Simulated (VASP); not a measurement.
The system is SrZr2O3.

```xyz
6
Lattice="3.6531 0.0000 0.0000 0.0000 3.6531 0.0000 0.0000 0.0000 8.0091" Properties=species:S:1:pos:R:3 pbc="T T T"
Sr    1.8266    1.8266    0.0000
Zr    0.0000    0.0000    2.6698
Zr    0.0000    0.0000    5.3393
O     0.0000    1.8266    4.0045
O     1.8266    0.0000    4.0045
O     1.8266    1.8266    4.0045
```

The cell was generated, and may not be a known phase.

```yaml
Program: VASP 6.6.1
Task: relaxation of cell and atoms
Functional: PBE
Potentials_or_basis: VASP PAW PBE potentials, release 64 (Sr_sv, Zr_sv, O)
Cutoff: 600 eV
k_mesh: 3 × 3 × 2
Occupations: gaussian, width 0.15 eV
Spin: no spin polarisation
```

At the start: pressure 11.7 GPa; volume 17.81 Å³/atom.

Q: Where does the relaxation end?

A: Over 15 steps the energy falls by 147.0 meV/atom and the volume is 21.39 Å³/atom (+20.1 %); space group P4/mmm (No. 123, to 0.1 Å) before and after.

The path:
```tsv
step	energy change (eV)	largest force (eV/Å)	pressure (GPa)	volume (Å³)
1	0.0000	0.8938	11.67	106.88
2	-0.6256	2.3767	-4.39	128.11
3	-0.6630	2.1849	-1.91	123.39
4	-0.7486	1.7806	1.17	125.91
5	-0.8430	0.2048	-0.37	124.94
6	-0.8430	0.1508	-0.32	124.98
7	-0.8524	0.0597	0.43	124.27
8	-0.8545	0.0139	0.99	123.77
9	-0.8608	0.1179	0.73	124.37
10	-0.8691	0.4718	0.01	126.16
11	-0.8740	0.3876	0.03	126.68
12	-0.8807	0.1896	0.09	127.88
13	-0.8813	0.1012	0.11	128.42
14	-0.8814	0.1114	0.11	128.36
15	-0.8822	0.0516	0.13	128.33
```

Final structure:
```cif
data_structure
_symmetry_space_group_name_H-M 'P 1'
_symmetry_Int_Tables_number 1
_cell_length_a 3.8738
_cell_length_b 3.8738
_cell_length_c 8.5517
_cell_angle_alpha 90.000
_cell_angle_beta 90.000
_cell_angle_gamma 90.000
_cell_volume 128.33
loop_
_atom_site_label
_atom_site_type_symbol
_atom_site_fract_x
_atom_site_fract_y
_atom_site_fract_z
_atom_site_occupancy
Sr1 Sr 0.50000 0.50000 0.00000 1
Zr1 Zr 0.00000 0.00000 0.35231 1
Zr2 Zr 0.00000 0.00000 0.64769 1
O1 O 0.00000 0.50000 0.50000 1
O2 O 0.50000 0.00000 0.50000 1
O3 O 0.50000 0.50000 0.50000 1
```

Caveat: the k points lie up to 0.54 Å⁻¹ apart in the final cell, too coarse for converged energies and pressures of a metal; the volume moved by over 15 % at a fixed basis, so the end points are rough; the relaxation stopped at a loose force limit of 0.08 eV/Å, so its end isn't a converged minimum.

Timing: the PBE cell relaxation behind this (6 atoms in its input) took 9 min of wall time on one MPI rank of Intel Xeon 8481C. Command: `mpirun -np 1 vasp_std > vasp.out`. The host was shared, so the time is rough.
